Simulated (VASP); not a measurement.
Set up this calculation in VASP 6.6.1, as the native input.

```yaml
Task: single point
Functional: PBE
Potentials_or_basis: VASP PAW PBE potentials, release 64 (Si)
Cutoff: 520 eV
k_mesh: 2 × 2 × 2
Occupations: gaussian, width 0.02 eV
Spin: no spin polarisation
Dipole_correction: no
Further_INCAR_settings: LREAL = Auto; ALGO = Normal; EDIFF = 1e-06; NBANDS = 48
```

The structure of Si (a cell with a defect) lies in POSCAR:

```
Si
1.0
    0.0000000000      5.4300000000      5.4300000000
    5.4300000000      0.0000000000      5.4300000000
    5.4300000000      5.4300000000      0.0000000000
Si
17
Direct
    0.0000376611      0.0000453959     -0.0002023020
    0.1245240331      0.1245238490      0.1245398711
    0.0030544199      0.0030428177      0.4968406077
    0.1246651934      0.1246648250      0.6260060773
    0.0029012891      0.4968988950      0.0032476980
    0.1245549724      0.6263192449      0.1245709945
    0.0031075506      0.4970381215      0.4968688766
    0.1312190608      0.6229461326      0.6228790976
    0.4968968692      0.0028948435      0.0032528545
    0.6263095764      0.1245581952      0.1245742173
    0.4970357274      0.0031014733      0.4968720074
    0.6229594843      0.1311751381      0.6228952118
    0.4969295580      0.4969348987      0.0033024862
    0.6224538674      0.6224564457      0.1326131676
    0.4997885820      0.4997464088      0.5011278085
    0.6231014733      0.6231022099      0.6230478821
    0.7497611418      0.7497167587      0.7512294659
```

The input as run:

INCAR

```
SYSTEM = Si
ALGO = Normal ; EDIFF = 1E-6
ENCUT = 520 ; GGA = PE
ISIF = 2 ; ISMEAR = 0
LASPH = .TRUE. ; LCHARG = .FALSE.
LREAL = Auto ; LWAVE = .FALSE.
NBANDS = 48 ; NELM = 80
PREC = Accurate ; SIGMA = 0.02
```

KPOINTS

```
k-points
0
G
  2 2 2
  0 0 0
```

Potentials or basis: VASP PAW PBE potentials, release 64 (Si).

Command:

```sh
$ cat potpaw_PBE.64/Si/POTCAR > POTCAR
$ mpirun -np 1 vasp_std > vasp.out
```

It gave:

```yaml
Pressure: 5.3 GPa
Largest_force: 0.018 eV/Å
Band_gap_on_the_k_mesh: zero (band 34 reaches 6.93 eV, above the bottom of band 35 at 6.67 eV)
```

Caveat: the k points lie up to 0.50 Å⁻¹ apart.

Run time: 2.4 min on 1 thread of Intel(R) Xeon(R) 6975P-C (Granite Rapids), on a shared host, peak memory 0.46 GiB.
